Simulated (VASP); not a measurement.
# Al5Ga (P4/mmm) in VASP: a series of runs

Runs on Al5Ga. Level: PBE. Tasks: single point, relaxation of cell and atoms.

All numbers are computed with VASP 6.6.1; they aren't measurements. Logs are shortened: lines on timing, memory, paths and dates and some standing lists are left out, and cuts for length are marked.

## Step 1: The cell of the first run

The structure is tetragonal, space group P4/mmm (No. 123). The conventional cell has a = 2.864 Å, b = 2.864 Å, c = 12.284 Å, α = 90.00°, β = 90.00°, γ = 90.00°. Within 3.8 Å of Al (site symmetry 4mm) lie 8 Al at 2.86 to 2.87 Å and 4 Ga at 2.91 Å. Al (site symmetry 4mm) has 12 Al at 2.86 to 2.87 Å within 3.8 Å. Al (site symmetry 4/mmm) has 12 Al at 2.86 to 2.87 Å within 3.8 Å. Within 3.8 Å of Ga (site symmetry 4/mmm) lie 4 Ga at 2.86 Å and 8 Al at 2.91 Å.

## Step 2: Single point, PBE

The input, INCAR:

```
ALGO = Normal ; EDIFF = 1E-6
ENCUT = 500 ; GGA = PE
GGA_COMPAT = False ; ISIF = 2
ISMEAR = 0 ; LASPH = True
LCHARG = False ; LREAL = False
LWAVE = False ; NBANDS = 23
NELM = 120 ; PREC = Accurate
SIGMA = 0.1
```

The input, KPOINTS:

```
k-points
0
Gamma
  6 6 2
```

The input, POSCAR:

```
Al5Ga
1.0
    2.8637459880      0.0000000000      0.0000000000
    0.0000000000      2.8637459880      0.0000000000
    0.0000000000      0.0000000000     12.2838548034
Al Ga
5 1
Direct
    0.5000000000      0.5000000000      0.1697705724
    0.0000000000      0.0000000000      0.3348180477
    0.5000000000      0.5000000000      0.8302294276
    0.0000000000      0.0000000000      0.6651819523
    0.5000000000      0.5000000000      0.5000000000
    0.0000000000      0.0000000000      0.0000000000
```

Potentials or basis: VASP PAW PBE potentials, release 64 (Al, Ga_d).

Launch:

```sh
> cat potpaw_PBE.64/Al/POTCAR potpaw_PBE.64/Ga_d/POTCAR > POTCAR
> mpirun -np 1 vasp_std > vasp.out
```

OUTCAR:

```text
EDIFF = 1E-6
   ENCUT = 500
   GGA = PE
   ISIF = 2
   ISMEAR = 0
   LASPH = True
   LREAL = False
   NELM = 120
   PREC = Accurate

 ion  position               nearest neighbor table
   1  0.500  0.500  0.170-   2 2.87   2 2.87   2 2.87   2 2.87   6 2.91   6 2.91   6 2.91   6 2.91

   2  0.000  0.000  0.335-   1 2.87   1 2.87   1 2.87   1 2.87   5 2.87   5 2.87   5 2.87   5 2.87

   3  0.500  0.500  0.830-   4 2.87   4 2.87   4 2.87   4 2.87   6 2.91   6 2.91   6 2.91   6 2.91

   4  0.000  0.000  0.665-   3 2.87   3 2.87   3 2.87   3 2.87   5 2.87   5 2.87   5 2.87   5 2.87

   5  0.500  0.500  0.500-   2 2.87   4 2.87   2 2.87   4 2.87   2 2.87   4 2.87   2 2.87   4 2.87

   6  0.000  0.000  0.000-   1 2.91   3 2.91   1 2.91   3 2.91   1 2.91   3 2.91   1 2.91   3 2.91

  LATTYP: Found a simple tetragonal cell.
 ALAT       =     2.8637459880
 C/A-ratio  =     4.2894358839

  Lattice vectors:

 A1 = (   2.8637459880,   0.0000000000,   0.0000000000)
 A2 = (   0.0000000000,   2.8637459880,   0.0000000000)
 A3 = (   0.0000000000,   0.0000000000,  12.2838548034)

Analysis of symmetry for initial positions (statically):
=====================================================================
 Subroutine PRICEL returns:
 Original cell was already a primitive cell.

 Routine SETGRP: Setting up the symmetry group for a
 simple tetragonal supercell.

 Subroutine GETGRP returns: Found 16 space group operations
 (whereof 16 operations were pure point group operations)
 out of a pool of 16 trial point group operations.

The static configuration has the point symmetry D_4h.

Analysis of symmetry for dynamics (positions and initial velocities):
=====================================================================
 Subroutine PRICEL returns:
 Original cell was already a primitive cell.

 Routine SETGRP: Setting up the symmetry group for a
 simple tetragonal supercell.

 Subroutine GETGRP returns: Found 16 space group operations
 (whereof 16 operations were pure point group operations)
 out of a pool of 16 trial point group operations.

The dynamic configuration has the point symmetry D_4h.

 Subroutine INISYM returns: Found 16 space group operations
 (whereof 16 operations are pure point group operations),
 and found     1 'primitive' translations

[... 95 lines left out ...]
   ENCUT  =  500.0 eV  36.75 Ry    6.06 a.u.   5.22  5.22 22.40*2*pi/ulx,y,z
   NELM   =    120;   NELMIN=  2; NELMDL= -5     # of ELM steps
   EDIFF  = 0.1E-05   stopping-criterion for ELM
   LREAL  =      F    real-space projection
   EDIFFG = 0.1E-04   stopping-criterion for IOM
   NSW    =      0    number of steps for IOM
   IBRION =     -1    ionic relax: 0-MD 1-quasi-New 2-CG
   NFREE  =      0    steps in history (QN), initial steepest desc. (CG)
   ISIF   =      2    stress and relaxation
   ISYM   =      2    0-nonsym 1-usesym 2-fastsym
   POTIM  = 0.5000    time-step for ionic-motion
   TEBEG  =    0.0;   TEEND  =   0.0 temperature during run
   PSTRESS=    0.0 pullay stress
   NELECT =      28.0000    total number of electrons
   NUPDOWN=      -1.0000    fix difference up-down
   EMIN   =  10.00;   EMAX   =-10.00  energy-range for DOS
   EFERMI =   0.00;   METHOD = LEGACY
   ISMEAR =     0;   SIGMA  =   0.10  broadening in eV -4-tet -1-fermi 0-gaus
   EFERMI_NEDOS =   21; number of points for ismear=-14 and -15
   IALGO  =     38    algorithm
   IMIX   =      4    mixing-type and parameters
     AMIX     =   0.40;   BMIX     =  1.00
     AMIX_MAG =   1.60;   BMIX_MAG =  1.00
  volume/ion in A,a.u.               =      16.79       113.30
  Fermi-wavevector in a.u.,A,eV,Ry     =   1.068381  2.018948 15.530216  1.141439
  Thomas-Fermi vector in A             =   2.204028
   LORBIT       =      0    0 simple, 1 ext, 2 COOP (PROOUT), +10 PAW based schemes
   GGA     = PE    functional components
   LHFCALC =     F    Hartree Fock is set to
   AEXX    =    0.0000 exact exchange contribution
   IVDW    =     0    specifies the selected vdW correction
   LEPSILON=     F    determine dielectric tensor
   LRPA    =     F    only Hartree local field effects (RPA)
 non-spin polarized calculation
 Gauss-broadening in eV      SIGMA  =   0.10
  energy-cutoff  :      500.00
  volume of cell :      100.74
 maximum number of plane-waves:      2592
 NGX is ok and might be reduce to    24

 number of electron      28.0000011 magnetization

 Free energy of the ion-electron system (eV)
  ---------------------------------------------------
  ext. energy  EPLUGINS =         0.00000000
  ---------------------------------------------------
  free energy    TOTEN  =       -21.79534702 eV

  energy without entropy =      -21.78679369  energy(sigma->0) =      -21.79107035

 E-fermi :   7.7040     XC(G=0): -10.3813

 val. band max:        7.3878633407   @ k =   0.3333   0.3333   0.5000
 cond. band min:       7.7176752992   @ k =   0.5000   0.1667   0.5000
 fundamental gap:      0.3298119585
 Fermi energy:         7.7039623316

 k-point     1 :       0.0000    0.0000    0.0000
  band No.  band energies     occupation
      1      -7.4985      2.00000
      2      -7.3525      2.00000
      3      -7.1985      2.00000
      4      -7.1985      2.00000
      5      -7.1529      2.00000
      6      -3.5977      2.00000
[... 509 lines left out ...]
     22      10.3695      0.00000
     23      10.3695      0.00000

------------------------ aborting loop because EDIFF is reached ----------------------------------------

  FORCE on cell =-STRESS in cart. coord.  units (eV):
  Direction    XX          YY          ZZ          XY          YZ          ZX
  --------------------------------------------------------------------------------------
  -------------------------------------------------------------------------------------
  Total       -0.2434368     -0.2434368      0.1931920      0.0000000      0.0000000      0.0000000
  in kB       -3.8716240     -3.8716240      3.0725299      0.0000000      0.0000000      0.0000000
  external PRESSURE =      -1.5569061 kB  Pullay stress =       0.0000000 kB

 VOLUME and BASIS-vectors are now :
 -----------------------------------------------------------------------------
  energy-cutoff  :      500.00
  volume of cell :      100.74
      direct lattice vectors                 reciprocal lattice vectors
     2.863745988  0.000000000  0.000000000     0.349192982  0.000000000  0.000000000
     0.000000000  2.863745988  0.000000000     0.000000000  0.349192982  0.000000000
     0.000000000  0.000000000 12.283854803     0.000000000  0.000000000  0.081407670

 POSITION                                       TOTAL-FORCE (eV/Angst)
 -----------------------------------------------------------------------------------
      1.43187      1.43187      2.08544         0.000000     -0.000000     -0.015607
      0.00000      0.00000      4.11286         0.000000     -0.000000     -0.004579
      1.43187      1.43187     10.19842         0.000000      0.000000      0.015607
      0.00000      0.00000      8.17100        -0.000000      0.000000      0.004579
      1.43187      1.43187      6.14193         0.000000     -0.000000      0.000000
      0.00000      0.00000      0.00000         0.000000     -0.000000      0.000000
 -----------------------------------------------------------------------------------
    total drift:                                0.000000      0.000000      0.000000

  FREE ENERGIE OF THE ION-ELECTRON SYSTEM (eV)
  ---------------------------------------------------
  free  energy   TOTEN  =       -21.7953470152 eV

  energy  without entropy=      -21.7867936878  energy(sigma->0) =      -21.79107035
```

OSZICAR:

```text
N       E                     dE             d eps       ncg     rms          rms(c)
DAV:   1     0.106857263910E+03    0.10686E+03   -0.11647E+04   973   0.127E+03
DAV:   2    -0.115615342419E+02   -0.11842E+03   -0.11051E+03   970   0.289E+02
DAV:   3    -0.217515549603E+02   -0.10190E+02   -0.99207E+01  1171   0.655E+01
DAV:   4    -0.219959300142E+02   -0.24438E+00   -0.24343E+00  1168   0.101E+01
DAV:   5    -0.220038940446E+02   -0.79640E-02   -0.79636E-02  1234   0.188E+00    0.309E+00
DAV:   6    -0.218612754819E+02    0.14262E+00   -0.51388E-01  1272   0.636E+00    0.180E+00
DAV:   7    -0.218199549663E+02    0.41321E-01   -0.13159E-01  1173   0.156E+00    0.107E+00
DAV:   8    -0.217958180601E+02    0.24137E-01   -0.32152E-02  1163   0.109E+00    0.223E-01
DAV:   9    -0.217955252120E+02    0.29285E-03   -0.25260E-03  1128   0.322E-01    0.215E-01
DAV:  10    -0.217954915055E+02    0.33706E-04   -0.87829E-05  1429   0.811E-02    0.125E-01
DAV:  11    -0.217953467516E+02    0.14475E-03   -0.60431E-05  1108   0.407E-02    0.417E-03
DAV:  12    -0.217953470152E+02   -0.26357E-06   -0.15626E-06  1034   0.875E-03
   1 F= -.21795347E+02 E0= -.21791070E+02  d E =-.855333E-02
```

Run time: 37 s. Hardware: 1 thread of Intel Xeon (Emerald Rapids), shared host; peak memory 0.22 GiB.

What came out:

| Item | Value |
| --- | --- |
| Free energy | -21.7953 eV |
| Pressure | -0.2 GPa |
| Largest force | 0.016 eV/Å |
| Band gap on the k mesh | zero (bands 14 and 15 overlap by 8.07 eV) |

Forces on the atoms (eV/Å):
```
Al   0.000  0.000 -0.016
Al   0.000  0.000 -0.005
Al   0.000  0.000  0.016
Al   0.000  0.000  0.005
Al   0.000  0.000  0.000
Ga   0.000  0.000  0.000
```

Caveat: the k points lie up to 0.37 Å⁻¹ apart, too coarse for converged energies and pressures of a metal.

## Step 3: Relaxation of cell and atoms, PBE

This run uses another cell than the first one, of 16.33 Å³/atom.

The input, INCAR:

```
PREC = Accurate
ENCUT = 500
EDIFF = 1E-7
ISMEAR = 0
SIGMA = 0.2
LREAL = False
LASPH = True
NELM = 120
ALGO = Normal
ISIF = 3
LWAVE = False
LCHARG = False
GGA = PE
IBRION = 2
NSW = 36
EDIFFG = -0.08
GGA_COMPAT = False
NELMIN = 4
```

The input, KPOINTS:

```
regular mesh
0
Gamma
  3 3 5
```

The input, POSCAR:

```
Al5Ga
1.0
    5.4386709600      0.0000000000      0.0000000000
    0.0000000000      5.4386709600      0.0000000000
    0.0000000000      0.0000000000      3.3124592200
Al Ga
5 1
Direct
    0.7215885200      0.7215885200      0.0000000000
    0.2784114800      0.2784114800      0.0000000000
    0.2784114800      0.7215885200      0.0000000000
    0.7215885200      0.2784114800      0.0000000000
    0.0000000000      0.0000000000      0.0000000000
    0.5000000000      0.5000000000      0.5000000000
```

Potentials or basis: VASP PAW PBE potentials, release 64 (Al, Ga_d).

Launch:

```sh
> cat potpaw_PBE.64/Al/POTCAR potpaw_PBE.64/Ga_d/POTCAR > POTCAR
> mpirun -np 1 vasp_std > vasp.out
```

OUTCAR:

```text
PREC = Accurate
   ENCUT = 500
   EDIFF = 1E-7
   ISMEAR = 0
   LREAL = False
   LASPH = True
   NELM = 120
   ISIF = 3
   GGA = PE
   IBRION = 2
   NSW = 36
   EDIFFG = -0.08
   NELMIN = 4

 ion  position               nearest neighbor table
   1  0.722  0.722  0.000-   5 2.14   6 2.38   6 2.38   4 2.41   3 2.41   4 3.03   3 3.03
   2  0.278  0.278  0.000-   5 2.14   6 2.38   6 2.38   4 2.41   3 2.41   3 3.03   4 3.03
   3  0.278  0.722  0.000-   5 2.14   6 2.38   6 2.38   2 2.41   1 2.41   2 3.03   1 3.03
   4  0.722  0.278  0.000-   5 2.14   6 2.38   6 2.38   2 2.41   1 2.41   2 3.03   1 3.03
   5  0.000  0.000  0.000-   1 2.14   2 2.14   3 2.14   4 2.14
   6  0.500  0.500  0.500-   1 2.38   2 2.38   3 2.38   4 2.38   1 2.38   2 2.38   3 2.38   4 2.38

  LATTYP: Found a simple tetragonal cell.
 ALAT       =     5.4386709600
 C/A-ratio  =     0.6090567428

  Lattice vectors:
[... 164 lines left out ...]

 number of electron      28.0000020 magnetization

 Free energy of the ion-electron system (eV)
  ---------------------------------------------------
  ext. energy  EPLUGINS =         0.00000000
  ---------------------------------------------------
  free energy    TOTEN  =       -13.62388157 eV

  energy without entropy =      -13.53420750  energy(sigma->0) =      -13.57904454

 E-fermi :   7.3961     XC(G=0): -10.1795

 val. band max:        7.3819313622   @ k =   0.3333   0.3333   0.2000
 cond. band min:       7.3999006470   @ k =   0.3333   0.3333   0.4000
 fundamental gap:      0.0179692848
 Fermi energy:         7.3960904908
[... 702 lines left out ...]
--------------------------------------- Ionic step        9  -------------------------------------------

 number of electron      27.9999958 magnetization

 Free energy of the ion-electron system (eV)
  ---------------------------------------------------
  ext. energy  EPLUGINS =         0.00000000
  ---------------------------------------------------
  free energy    TOTEN  =       -18.97228027 eV

  energy without entropy =      -18.91248113  energy(sigma->0) =      -18.94238070

 E-fermi :   4.1682     XC(G=0):  -8.8231

 val. band max:        4.1485783370   @ k =   0.0000   0.0000   0.2000
 cond. band min:       4.2092526752   @ k =   0.3333   0.0000   0.0000
 fundamental gap:      0.0606743382
 Fermi energy:         4.1682312302
[... 220 lines left out ...]
  FREE ENERGIE OF THE ION-ELECTRON SYSTEM (eV)
  ---------------------------------------------------
  free  energy   TOTEN  =       -18.9722802733 eV

  energy  without entropy=      -18.9124811334  energy(sigma->0) =      -18.94238070

 reached required accuracy - stopping structural energy minimisation
```

Wall time 2.4 min (1 thread of Intel Xeon 8481C, shared host); peak memory 0.2 GiB.

What came out:

| Item | Value |
| --- | --- |
| Free energy | -18.9723 eV |
| Relaxed volume | 23.68 Å³/atom |
| Relaxed cell | a = 6.504 Å, b = 6.504 Å, c = 3.358 Å, α = 90.00°, β = 90.00°, γ = 90.00° |
| Space group after relaxing (to 0.1 Å) | P4/mmm (No. 123) |
| Energy gained by relaxing | 891.4 meV/atom |
| Ionic steps | 9 |
| Pressure after relaxing | 0.0 GPa |
| Largest force after relaxing | 0.073 eV/Å |
| Band gap on the k mesh | zero (bands 14 and 15 overlap by 1.60 eV) |

Forces on the atoms (eV/Å):
```
Al   0.052  0.052  0.000
Al  -0.052 -0.052  0.000
Al  -0.052  0.052  0.000
Al   0.052 -0.052  0.000
Al   0.000  0.000  0.000
Ga   0.000  0.000  0.000
```

Step by step:
```
step  energy change (eV)  largest force (eV/Å)  pressure (GPa)  volume (Å³)
   1              0.0000                0.2010           43.55        97.98
   2             -4.5437                0.5682           -6.00       174.45
   3             -5.1603                0.5074           -0.02       144.59
   4             -5.1654                0.5247           -1.09       147.90
   5             -5.1665                0.5193           -0.73       146.77
   6             -5.3116                0.1705           -0.75       145.09
   7             -5.3430                0.0388           -0.56       143.99
   8             -5.3443                0.0858           -0.49       143.74
   9             -5.3484                0.0732           -0.02       142.07
```

Final structure:
```
Al Ga
1.0
     6.50424    0.00000    0.00000
     0.00000    6.50424    0.00000
     0.00000    0.00000    3.35811
Al Ga
5 1
Direct
  0.71849 0.71849 0.00000
  0.28151 0.28151 0.00000
  0.28151 0.71849 0.00000
  0.71849 0.28151 0.00000
  0.00000 0.00000 0.00000
  0.50000 0.50000 0.50000
```

Levels at points of the mesh, in eV from the Fermi level:
| k point | band 10 | band 11 | band 12 | band 13 | band 14 | band 15 | band 16 | band 17 | band 18 |
| --- | --- | --- | --- | --- | --- | --- | --- | --- | --- |
| (0.00, 0.00, 0.00) | -2.51 | -2.38 | -2.38 | -2.27 | -0.59 | 1.87 | 4.30 | 4.30 | 4.44 |

Caveat: the k points lie up to 0.37 Å⁻¹ apart in the final cell, too coarse for converged energies and pressures of a metal; the volume moved by over 15 % at a fixed basis, so the end points are rough; the relaxation stopped at a loose force limit of 0.08 eV/Å, so its end isn't a converged minimum.

The gap in the log of VASP goes by the Fermi energy; the results here count the filled bands.